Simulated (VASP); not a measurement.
Here is a VASP 6.6.1 calculation.

The input POSCAR:

```
PtSO
1.0
    3.3421720658      0.0000000000      0.0000000000
   -1.6710860329      2.8944059129      0.0000000000
    0.0000000000      0.0000000000     29.5033824832
Pt O S
1 1 1
Direct
    0.3333333333      0.6666666667      0.3045019413
    0.6666666667      0.3333333333      0.3447774683
    0.6666666667      0.3333333333      0.2658698964
```

The input INCAR.step1:

```
ALGO = Normal
DIPOL = 0.5 0.5 0.305
EDIFF = 1E-5
ENCUT = 520
GGA = PE
IDIPOL = 3
ISIF = 2
ISMEAR = -1
LASPH = True
LCHARG = False
LDIPOL = True
LREAL = False
LWAVE = True
NBANDS = 18
NELM = 60
PREC = Accurate
SIGMA = 0.02
```

The input INCAR.step2:

```
ALGO = Normal
DIPOL = 0.5 0.5 0.305
EDIFF = 1E-6
ENCUT = 520
GGA = PE
HFSCREEN = 0.2079
IDIPOL = 3
ISIF = 2
ISMEAR = -1
ISTART = 1
LASPH = True
LCHARG = False
LDIPOL = True
LHFCALC = True
LREAL = False
LWAVE = False
NBANDS = 18
NELM = 60
PREC = Accurate
PRECFOCK = Normal
SIGMA = 0.02
```

File KPOINTS:

```
k-points
0
Gamma
  6 6 1
```

Potentials or basis: VASP PAW PBE potentials, release 64 (Pt, O, S).

The run is started by

```console
$ cat potpaw_PBE.64/Pt/POTCAR potpaw_PBE.64/O/POTCAR potpaw_PBE.64/S/POTCAR > POTCAR
$ cp INCAR.step1 INCAR
$ mpirun -np 1 vasp_std > vasp.out
$ cp INCAR.step2 INCAR
$ mpirun -np 1 vasp_std > vasp.out
```

Predict the band gap on the k mesh.

1.47 eV (least direct gap 1.68 eV).

Predict the largest force.

0.068 eV/Å.

Forces on the atoms (eV/Å):
```
Pt   0.000  0.000 -0.068
O    0.000  0.000  0.017
S    0.000  0.000  0.052
```

Caveat: the PAW data sets were made with another functional, which shifts forces and pressure a little; spin-orbit coupling is left out, which moves the levels of the heavy elements.

The HSE06 single point behind this (3 atoms in its input) took 36 min of wall time on one MPI rank of Intel Xeon Platinum 8259CL (Skylake/Cascade Lake). The host was shared with other jobs, which can slow a run.
